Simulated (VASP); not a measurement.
# YZn (P1) in VASP: single point with LDA

Aim: the single point of YZn with LDA.

Program: VASP 6.6.1. These are calculated values, not measurements. Logs are shortened: lines on timing, memory, paths and dates and some standing lists are left out, and cuts for length are marked.

## 1. The cell of the first run

The typed cell holds 2 atoms: a = 3.704 Å, b = 3.493 Å, c = 3.578 Å, α = 90.05°, β = 90.52°, γ = 89.90°.

## 2. Single point, LDA

Contents of INCAR:

```
PREC     = Accurate       # precision mode
ENCUT    = 500            # plane-wave cutoff, eV
EDIFF    = 1E-6           # SCF threshold, eV
ISMEAR   = -1             # smearing method
SIGMA    = 0.3            # smearing width, eV
LREAL    = False          # projectors in reciprocal space
LASPH    = True           # aspherical terms in the spheres
NELM     = 120            # most SCF steps
ALGO     = Normal         # electronic algorithm
ISIF     = 2              # what is computed and relaxed
LWAVE    = False          # write WAVECAR
LCHARG   = False          # write CHGCAR
GGA      = CA             # functional
NBANDS   = 18             # bands
GGA_COMPAT= False
```

Contents of KPOINTS:

```
Automatic mesh
0
Gamma
  4 5 5
```

Contents of POSCAR:

```
YZn
1.0
    3.7041000000      0.0029800000     -0.0165300000
    0.0029800000      3.4931400000     -0.0016500000
   -0.0165300000     -0.0016500000      3.5775900000
Y Zn
1 1
Direct
    0.9751400000      0.0564000000      0.9888200000
    0.4936800000      0.4718400000      0.4860400000
```

Potentials or basis: VASP PAW LDA potentials, release 64 (Y_sv, Zn).

Launch:

```
> cat potpaw_LDA.64/Y_sv/POTCAR potpaw_LDA.64/Zn/POTCAR > POTCAR
> mpirun -np 1 vasp_std > vasp.out
```

OUTCAR:

```text
PREC = Accurate
   ENCUT = 500
   EDIFF = 1E-6
   ISMEAR = -1
   LREAL = False
   LASPH = True
   NELM = 120
   ISIF = 2
   GGA = CA

 ion  position               nearest neighbor table
   1  0.975  0.056  0.989-   2 2.91   2 2.91   2 2.98   2 3.02   2 3.25   2 3.25   2 3.31   2 3.34

   2  0.494  0.472  0.486-   1 2.91   1 2.91   1 2.98   1 3.02   1 3.25   1 3.25   1 3.31   1 3.34

  LATTYP: Found a triclinic cell.
 ALAT       =     8.6630503233
 B/A-ratio  =     0.4032230601
 C/A-ratio  =     0.9266086342
 COS(alpha) =     0.0000697879
 COS(beta)  =     0.5602817437
 COS(gamma) =     0.8061236258

  Lattice vectors:

 A1 = (  -3.6816100000,   6.9849500000,  -3.5643600000)
 A2 = (   0.0029800000,   3.4931400000,  -0.0016500000)
 A3 = (  -3.6710400000,   0.0003200000,  -7.1386500000)

Analysis of symmetry for initial positions (statically):
=====================================================================
 Subroutine PRICEL returns:
 Original cell was already a primitive cell.

 Routine SETGRP: Setting up the symmetry group for a
 triclinic supercell.

 Subroutine GETGRP returns: Found  1 space group operations
 (whereof  1 operations were pure point group operations)
 out of a pool of  2 trial point group operations.

The static configuration has the point symmetry C_1 .

Analysis of symmetry for dynamics (positions and initial velocities):
=====================================================================
 Subroutine PRICEL returns:
 Original cell was already a primitive cell.

 Routine SETGRP: Setting up the symmetry group for a
 triclinic supercell.

 Subroutine GETGRP returns: Found  1 space group operations
 (whereof  1 operations were pure point group operations)
 out of a pool of  2 trial point group operations.

The dynamic configuration has the point symmetry C_1 .

 Subroutine INISYM returns: Found  1 space group operations
 (whereof  1 operations are pure point group operations),
 and found     1 'primitive' translations

----------------------------------------------------------------------------------------

                                     Primitive cell

  volume of cell :      46.2892

  direct lattice vectors                    reciprocal lattice vectors
     3.704100000  0.002980000 -0.016530000     0.269976864 -0.000229728  0.001247303
[... 80 lines left out ...]
   ISPIN  =      1    spin polarized calculation?
   LNONCOLLINEAR =      F non collinear calculations
   LSORBIT =      F    spin-orbit coupling
   LASPH  =      T    aspherical Exc in radial PAW
   ENCUT  =  500.0 eV  36.75 Ry    6.06 a.u.   6.75  6.37  6.52*2*pi/ulx,y,z
   NELM   =    120;   NELMIN=  2; NELMDL= -5     # of ELM steps
   EDIFF  = 0.1E-05   stopping-criterion for ELM
   LREAL  =      F    real-space projection
   EDIFFG = 0.1E-04   stopping-criterion for IOM
   NSW    =      0    number of steps for IOM
   IBRION =     -1    ionic relax: 0-MD 1-quasi-New 2-CG
   NFREE  =      0    steps in history (QN), initial steepest desc. (CG)
   ISIF   =      2    stress and relaxation
   ISYM   =      2    0-nonsym 1-usesym 2-fastsym
   POTIM  = 0.5000    time-step for ionic-motion
   TEBEG  =    0.0;   TEEND  =   0.0 temperature during run
   PSTRESS=    0.0 pullay stress
   NELECT =      23.0000    total number of electrons
   NUPDOWN=      -1.0000    fix difference up-down
   EMIN   =  10.00;   EMAX   =-10.00  energy-range for DOS
   EFERMI =   0.00;   METHOD = LEGACY
   ISMEAR =    -1;   SIGMA  =   0.30  broadening in eV -4-tet -1-fermi 0-gaus
   EFERMI_NEDOS =   21; number of points for ismear=-14 and -15
   IALGO  =     38    algorithm
   IMIX   =      4    mixing-type and parameters
     AMIX     =   0.40;   BMIX     =  1.00
     AMIX_MAG =   1.60;   BMIX_MAG =  1.00
  volume/ion in A,a.u.               =      23.14       156.19
  Fermi-wavevector in a.u.,A,eV,Ry     =   1.296654  2.450321 22.875637  1.681312
  Thomas-Fermi vector in A             =   2.428097
   LORBIT       =      0    0 simple, 1 ext, 2 COOP (PROOUT), +10 PAW based schemes
   GGA     = CA    functional components
   LHFCALC =     F    Hartree Fock is set to
   AEXX    =    0.0000 exact exchange contribution
   IVDW    =     0    specifies the selected vdW correction
   LEPSILON=     F    determine dielectric tensor
   LRPA    =     F    only Hartree local field effects (RPA)
 non-spin polarized calculation
  energy-cutoff  :      500.00
  volume of cell :       46.29
 maximum number of plane-waves:      1186
   NGX = 13   NGY = 13   NGZ = 13

 number of electron      22.9999989 magnetization

 Free energy of the ion-electron system (eV)
  ---------------------------------------------------
  ext. energy  EPLUGINS =         0.00000000
  ---------------------------------------------------
  free energy    TOTEN  =        -9.61620741 eV

  energy without entropy =       -9.15410977  energy(sigma->0) =       -9.38515859

 E-fermi :   2.8880     XC(G=0): -10.5333

 val. band max:        2.8826638164   @ k =   0.0000   0.0000   0.0000
 cond. band min:       2.8997843504   @ k =   0.0000   0.4000   0.4000
 fundamental gap:      0.0171205340
 Fermi energy:         2.8880359384

 k-point     1 :       0.0000    0.0000    0.0000
  band No.  band energies     occupation
      1     -39.5179      2.00000
      2     -19.5455      2.00000
      3     -19.5024      2.00000
      4     -19.4684      2.00000
      5      -4.3645      2.00000
      6      -4.3391      2.00000
[... 481 lines left out ...]
      5      -4.2797      2.00000
      6      -4.2622      2.00000
[... 10 lines left out ...]
     17       9.4641      0.00000
     18      11.3840      0.00000

 [... further k-points ...]

------------------------ aborting loop because EDIFF is reached ----------------------------------------

  FORCE on cell =-STRESS in cart. coord.  units (eV):
  Direction    XX          YY          ZZ          XY          YZ          ZX
  --------------------------------------------------------------------------------------
  -------------------------------------------------------------------------------------
  Total       -1.1652523     -1.2158579     -1.2930223     -0.1916554      0.0248725      0.1043403
  in kB      -40.3320816    -42.0836599    -44.7544956     -6.6336371      0.8608955      3.6114582
  external PRESSURE =     -42.3900790 kB  Pullay stress =       0.0000000 kB

 VOLUME and BASIS-vectors are now :
 -----------------------------------------------------------------------------
  energy-cutoff  :      500.00
  volume of cell :       46.29
      direct lattice vectors                 reciprocal lattice vectors
     3.704100000  0.002980000 -0.016530000     0.269976864 -0.000229728  0.001247303
     0.002980000  3.493140000 -0.001650000    -0.000229728  0.286275643  0.000130970
    -0.016530000 -0.001650000  3.577590000     0.001247303  0.000130970  0.279523599

 POSITION                                       TOTAL-FORCE (eV/Angst)
 -----------------------------------------------------------------------------------
      3.59584      0.19829      3.52138         0.188679     -0.678206     -0.021640
      1.82201      1.64887      1.72991        -0.188679      0.678206      0.021640
 -----------------------------------------------------------------------------------
    total drift:                                0.000854     -0.000254      0.001000

  FREE ENERGIE OF THE ION-ELECTRON SYSTEM (eV)
  ---------------------------------------------------
  free  energy   TOTEN  =        -9.6162074097 eV

  energy  without entropy=       -9.1541097689  energy(sigma->0) =       -9.38515859
```

Run time: 54 s. Hardware: 1 thread of Intel Xeon 8481C, shared host; peak memory 0.18 GiB.

Results:

```
Free energy            : -9.6162 eV
Pressure               : -4.2 GPa
Largest force          : 0.704 eV/Å
Band gap on the k mesh : zero (an odd number of electrons rules out a gap without spin polarisation)
```

Forces on the atoms (eV/Å):
```
Y    0.189 -0.678 -0.022
Zn  -0.189  0.678  0.022
```

Caveat: the k points lie up to 0.42 Å⁻¹ apart, too coarse for converged energies and pressures of a metal; so wide a smearing shifts energies and pressures.
